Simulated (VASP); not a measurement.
# Nb3Te8Mo (P-3m1) in VASP: relaxation of cell and atoms with PBE

Aim: the relaxation of cell and atoms of Nb3Te8Mo with PBE.

Program: VASP 6.6.1. These are calculated values, not measurements. Logs are shortened: lines on timing, memory, paths and dates and some standing lists are left out, and cuts for length are marked.

### 1 The cell of the first run

It takes space group P-3m1 (No. 164, trigonal). Conventional cell: a = 3.634 Å, b = 3.634 Å, c = 29.581 Å, α = 90.00°, β = 90.00°, γ = 120.00°. Nb (site symmetry 3m) has 6 Te at 2.81 Å and 6 Nb at 3.63 Å within 3.7 Å. Within 3.7 Å of Nb (site symmetry -3m) lie 6 Te at 2.81 Å and 6 Nb at 3.63 Å. Within 3.7 Å of Te (site symmetry 3m) lie 3 Mo at 2.76 Å and 6 Te at 3.63 Å. Within 3.7 Å of Te (site symmetry 3m) lie 3 Nb at 2.81 Å and 6 Te at 3.63 Å. Within 3.7 Å of Te (site symmetry 3m) lie 3 Nb at 2.81 Å and 6 Te at 3.63 Å. Within 3.7 Å of Te (site symmetry 3m) lie 3 Nb at 2.81 Å and 6 Te at 3.63 Å. Mo (site symmetry -3m) has 6 Te at 2.76 Å and 6 Mo at 3.63 Å within 3.7 Å.

### 2 Relaxation of cell and atoms, PBE

INCAR reads:

```
SYSTEM = Nb3Te8Mo
PREC = Accurate ; ENCUT = 500
EDIFF = 1E-7 ; ISMEAR = 0
SIGMA = 0.1 ; LREAL = .False.
LASPH = .True. ; NELM = 120
ALGO = Normal ; ISIF = 3
LWAVE = .False. ; LCHARG = .False.
GGA = PE ; IBRION = 2
NSW = 100 ; EDIFFG = -0.01
GGA_COMPAT = .False. ; NELMIN = 4
KPAR = 4
```

KPOINTS reads:

```
Automatic mesh
0
Gamma
  12 12 2
  0 0 0
```

POSCAR reads:

```
Nb3Te8Mo
1.0
    3.6337391770      0.0000000000      0.0000000000
   -1.8168695885      3.1469104380      0.0000000000
    0.0000000000      0.0000000000     29.5807242147
Nb Te Mo
3 8 1
Direct
    0.0000000000      0.0000000000      0.7501582692
    0.0000000000      0.0000000000      0.2498417308
    0.0000000000      0.0000000000      0.5000000000
    0.6666666667      0.3333333333      0.9391375561
    0.6666666667      0.3333333333      0.1866598579
    0.6666666667      0.3333333333      0.4367790967
    0.6666666667      0.3333333333      0.6869182776
    0.3333333333      0.6666666667      0.8133401421
    0.3333333333      0.6666666667      0.0608624439
    0.3333333333      0.6666666667      0.3130817224
    0.3333333333      0.6666666667      0.5632209033
    0.0000000000      0.0000000000      0.0000000000
```

Potentials or basis: VASP PAW PBE potentials, release 64 (Nb_sv, Te, Mo_sv).

Launch:

```bash
cat potpaw_PBE.64/Nb_sv/POTCAR potpaw_PBE.64/Te/POTCAR potpaw_PBE.64/Mo_sv/POTCAR > POTCAR
mpirun -np 4 vasp_std > vasp.out
```

OUTCAR:

```text
SYSTEM = Nb3Te8Mo
   PREC = Accurate
   ENCUT = 500
   EDIFF = 1E-7
   ISMEAR = 0
   LREAL = .False.
   LASPH = .True.
   NELM = 120
   ISIF = 3
   GGA = PE
   IBRION = 2
   NSW = 100
   EDIFFG = -0.01
   NELMIN = 4

 ion  position               nearest neighbor table
   1  0.000  0.000  0.750-   8 2.81   8 2.81   8 2.81   7 2.81   7 2.81   7 2.81
   2  0.000  0.000  0.250-   5 2.81   5 2.81   5 2.81  10 2.81  10 2.81  10 2.81
   3  0.000  0.000  0.500-   6 2.81  11 2.81  11 2.81   6 2.81   6 2.81  11 2.81
   4  0.667  0.333  0.939-  12 2.76  12 2.76  12 2.76
   5  0.667  0.333  0.187-   2 2.81   2 2.81   2 2.81
   6  0.667  0.333  0.437-   3 2.81   3 2.81   3 2.81
   7  0.667  0.333  0.687-   1 2.81   1 2.81   1 2.81
   8  0.333  0.667  0.813-   1 2.81   1 2.81   1 2.81
   9  0.333  0.667  0.061-  12 2.76  12 2.76  12 2.76
  10  0.333  0.667  0.313-   2 2.81   2 2.81   2 2.81
  11  0.333  0.667  0.563-   3 2.81   3 2.81   3 2.81
  12  0.000  0.000  0.000-   4 2.76   9 2.76   9 2.76   4 2.76   4 2.76   9 2.76

  LATTYP: Found a hexagonal cell.
 ALAT       =     3.6337391770
 C/A-ratio  =     8.1405744259

  Lattice vectors:

 A1 = (   3.6337391770,   0.0000000000,   0.0000000000)
 A2 = (  -1.8168695885,   3.1469104380,   0.0000000000)
 A3 = (   0.0000000000,   0.0000000000,  29.5807242147)

Analysis of symmetry for initial positions (statically):
=====================================================================
 Subroutine PRICEL returns:
 Original cell was already a primitive cell.

 Routine SETGRP: Setting up the symmetry group for a
 hexagonal supercell.

 Subroutine GETGRP returns: Found 12 space group operations
 (whereof 12 operations were pure point group operations)
 out of a pool of 24 trial point group operations.

The static configuration has the point symmetry D_3d.

Analysis of symmetry for dynamics (positions and initial velocities):
=====================================================================
 Subroutine PRICEL returns:
 Original cell was already a primitive cell.

 Routine SETGRP: Setting up the symmetry group for a
 hexagonal supercell.

 Subroutine GETGRP returns: Found 12 space group operations
 (whereof 12 operations were pure point group operations)
 out of a pool of 24 trial point group operations.

The dynamic configuration has the point symmetry D_3d.

 Subroutine INISYM returns: Found 12 space group operations
 (whereof 12 operations are pure point group operations),
 and found     1 'primitive' translations
[... 123 lines left out ...]
   POTIM  = 0.5000    time-step for ionic-motion
   TEBEG  =    0.0;   TEEND  =   0.0 temperature during run
   PSTRESS=    0.0 pullay stress
   NELECT =     101.0000    total number of electrons
   NUPDOWN=      -1.0000    fix difference up-down
   EMIN   =  10.00;   EMAX   =-10.00  energy-range for DOS
   EFERMI =   0.00;   METHOD = LEGACY
   ISMEAR =     0;   SIGMA  =   0.10  broadening in eV -4-tet -1-fermi 0-gaus
   EFERMI_NEDOS =   21; number of points for ismear=-14 and -15
   IALGO  =     38    algorithm
   IMIX   =      4    mixing-type and parameters
     AMIX     =   0.40;   BMIX     =  1.00
     AMIX_MAG =   1.60;   BMIX_MAG =  1.00
  volume/ion in A,a.u.               =      28.19       190.22
  Fermi-wavevector in a.u.,A,eV,Ry     =   1.094207  2.067752 16.290117  1.197290
  Thomas-Fermi vector in A             =   2.230508
   LORBIT       =      0    0 simple, 1 ext, 2 COOP (PROOUT), +10 PAW based schemes
   GGA     = PE    functional components
   LHFCALC =     F    Hartree Fock is set to
   AEXX    =    0.0000 exact exchange contribution
   IVDW    =     0    specifies the selected vdW correction
   LEPSILON=     F    determine dielectric tensor
   LRPA    =     F    only Hartree local field effects (RPA)
 conjugate gradient relaxation of ions
 non-spin polarized calculation
 Gauss-broadening in eV      SIGMA  =   0.10
  energy-cutoff  :      500.00
  volume of cell :      338.26
 maximum number of plane-waves:      8676
 NGX is ok and might be reduce to    28

--------------------------------------- Ionic step        1  -------------------------------------------

 number of electron     101.0000001 magnetization

 Free energy of the ion-electron system (eV)
  ---------------------------------------------------
  ext. energy  EPLUGINS =         0.00000000
  ---------------------------------------------------
  free energy    TOTEN  =       -70.78907373 eV

  energy without entropy =      -70.74409853  energy(sigma->0) =      -70.76658613

------------------------ aborting loop because EDIFF is reached ----------------------------------------

  FORCE on cell =-STRESS in cart. coord.  units (eV):
  Direction    XX          YY          ZZ          XY          YZ          ZX
  --------------------------------------------------------------------------------------
  -------------------------------------------------------------------------------------
  Total        0.4174122      0.4174122     -0.5006651      0.0000000      0.0000000     -0.0000000
  in kB        1.9771005      1.9771005     -2.3714338      0.0000000      0.0000000     -0.0000000
  external PRESSURE =       0.5275891 kB  Pullay stress =       0.0000000 kB
[... 263 lines left out ...]
--------------------------------------- Ionic step        7  -------------------------------------------

 number of electron     100.9999997 magnetization

 Free energy of the ion-electron system (eV)
  ---------------------------------------------------
  ext. energy  EPLUGINS =         0.00000000
  ---------------------------------------------------
  free energy    TOTEN  =       -70.79278920 eV

  energy without entropy =      -70.75065507  energy(sigma->0) =      -70.77172213

 E-fermi :   7.1305     XC(G=0):  -9.7899

 val. band max:        7.1237741888   @ k =   0.1667   0.1667   0.0000
 cond. band min:       7.1462678533   @ k =   0.0833   0.0833   0.5000
 fundamental gap:      0.0224936644
 Fermi energy:         7.1305035949

 k-point     1 :       0.0000    0.0000    0.0000
  band No.  band energies     occupation
      1     -54.2727      2.00000
      2     -48.2178      2.00000
      3     -48.1954      2.00000
      4     -48.1954      2.00000
      5     -28.3669      2.00000
      6     -28.3669      2.00000
[... 1501 lines left out ...]
     59       8.7196      0.00000
     60       8.8168      0.00000

 [... further k-points ...]

------------------------ aborting loop because EDIFF is reached ----------------------------------------

  FORCE on cell =-STRESS in cart. coord.  units (eV):
  Direction    XX          YY          ZZ          XY          YZ          ZX
  --------------------------------------------------------------------------------------
  -------------------------------------------------------------------------------------
  Total       -0.0010665     -0.0010665      0.0812539      0.0000000     -0.0000000      0.0000000
  in kB       -0.0050316     -0.0050316      0.3833421      0.0000000     -0.0000000      0.0000000
  external PRESSURE =       0.1244263 kB  Pullay stress =       0.0000000 kB
[... 27 lines left out ...]
  FREE ENERGIE OF THE ION-ELECTRON SYSTEM (eV)
  ---------------------------------------------------
  free  energy   TOTEN  =       -70.7927891957 eV

  energy  without entropy=      -70.7506550718  energy(sigma->0) =      -70.77172213

 reached required accuracy - stopping structural energy minimisation
```

OSZICAR:

```text
N       E                     dE             d eps       ncg     rms          rms(c)
DAV:   1     0.864757596513E+03    0.86476E+03   -0.45771E+04  4960   0.146E+03
DAV:   2     0.633880297174E+01   -0.85842E+03   -0.83934E+03  6288   0.445E+02
DAV:   3    -0.660882762432E+02   -0.72427E+02   -0.70852E+02  6288   0.111E+02
DAV:   4    -0.735079709676E+02   -0.74197E+01   -0.73573E+01  8176   0.356E+01
[... 101 lines left out ...]
DAV:   6    -0.707927897465E+02    0.42829E-06   -0.16122E-06  5112   0.457E-03    0.238E-03
DAV:   7    -0.707927895216E+02    0.22488E-06   -0.22530E-07  3576   0.207E-03    0.138E-03
DAV:   8    -0.707927893252E+02    0.19643E-06   -0.55450E-08  2628   0.152E-03    0.573E-04
DAV:   9    -0.707927892172E+02    0.10797E-06   -0.37439E-08  2524   0.118E-03    0.311E-04
DAV:  10    -0.707927891957E+02    0.21522E-07   -0.16919E-08  2488   0.101E-03
   7 F= -.70792789E+02 E0= -.70771722E+02  d E =-.992869E-04
```

It took 48 min on 4 MPI ranks of Oxide Virtual Turin-like, shared host; peak memory 0.87 GiB.

What came out:

| Property | Result |
| --- | --- |
| Free energy | -70.7928 eV |
| Relaxed volume | 28.30 Å³/atom |
| Relaxed cell | a = 3.646 Å, b = 3.646 Å, c = 29.496 Å, α = 90.00°, β = 90.00°, γ = 120.00° |
| Space group after relaxing (to 0.1 Å) | P-3m1 (No. 164) |
| Energy gained by relaxing | 0.3 meV/atom |
| Ionic steps | 7 |
| Pressure after relaxing | 0.0 GPa |
| Largest force after relaxing | 0.009 eV/Å |
| Band gap on the k mesh | zero (an odd number of electrons rules out a gap without spin polarisation) |

Forces in eV/Å, atoms in the order of the input:
```
Nb   0.000  0.000 -0.009
Nb   0.000  0.000  0.009
Nb   0.000  0.000  0.000
Te   0.000  0.000  0.006
Te   0.000  0.000  0.005
Te   0.000  0.000  0.005
Te   0.000  0.000  0.007
Te   0.000  0.000 -0.005
Te   0.000  0.000 -0.006
Te   0.000  0.000 -0.007
Te   0.000  0.000 -0.005
Mo   0.000  0.000  0.000
```

Step by step:
| step | energy change (eV) | largest force (eV/Å) | pressure (GPa) | volume (Å³) |
| --- | --- | --- | --- | --- |
| 1 | 0.0000 | 0.1006 | 0.05 | 338.26 |
| 2 | -0.0030 | 0.0329 | 0.09 | 338.71 |
| 3 | -0.0032 | 0.0488 | 0.11 | 338.89 |
| 4 | -0.0035 | 0.0308 | -0.11 | 340.03 |
| 5 | -0.0036 | 0.0320 | -0.03 | 339.63 |
| 6 | -0.0037 | 0.0172 | 0.02 | 339.59 |
| 7 | -0.0037 | 0.0093 | 0.01 | 339.60 |

Final structure:
```
Nb Te Mo
1.0
     3.64618    0.00000    0.00000
    -1.82309    3.15768    0.00000
     0.00000    0.00000   29.49597
Nb Te Mo
3 8 1
Direct
  0.00000 0.00000 0.75005
  0.00000 0.00000 0.24995
  0.00000 0.00000 0.50000
  0.66667 0.33333 0.93918
  0.66667 0.33333 0.18682
  0.66667 0.33333 0.43698
  0.66667 0.33333 0.68715
  0.33333 0.66667 0.81318
  0.33333 0.66667 0.06082
  0.33333 0.66667 0.31285
  0.33333 0.66667 0.56302
  0.00000 0.00000 0.00000
```

Caveat: spin-orbit coupling is left out, which moves the levels of the heavy elements; this functional lacks dispersion, which binds layers or chains, so the pressure and a relaxed spacing across them are unreliable; an odd number of electrons without spin polarisation forces a metal; a magnetic or distorted state may lie lower.

The gap in the log of VASP goes by the Fermi energy; the results here count the filled bands.